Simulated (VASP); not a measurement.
A run of VASP 6.6.1 is set up as follows.

Contents of INCAR:

```
SYSTEM = Rb
ALGO = Normal
EDIFF = 1E-6
ENCUT = 500
GGA = PE
GGA_COMPAT = .FALSE.
ISIF = 2
ISMEAR = 0
LASPH = .TRUE.
LCHARG = .FALSE.
LREAL = .FALSE.
LWAVE = .FALSE.
NBANDS = 10
NELM = 120
PREC = Accurate
SIGMA = 0.3
```

The input KPOINTS:

```
k-points
0
G
  10 10 10
  0 0 0
```

File POSCAR:

```
Rb
1.0
   -2.8923040168      2.8923040168      2.8923040168
    2.8923040168     -2.8923040168      2.8923040168
    2.8923040168      2.8923040168     -2.8923040168
Rb
1
Direct
    0.0000000000      0.0000000000      0.0000000000
```

Potentials or basis: VASP PAW PBE potentials, release 64 (Rb_sv).

Command:

```bash
$ cat potpaw_PBE.64/Rb_sv/POTCAR > POTCAR
$ mpirun -np 1 vasp_std > vasp.out
```

Problem. What does it give for the band gap on the k mesh?

Solution. Zero (an odd number of electrons rules out a gap without spin polarisation).

Problem. Predict the pressure.

Solution. -0.1 GPa.

Caveat: so wide a smearing shifts energies and pressures.

Cost: the PBE single point behind this took 23 s of wall time on one MPI rank of Intel Xeon (Emerald Rapids). The host was shared with other jobs, which can slow a run.
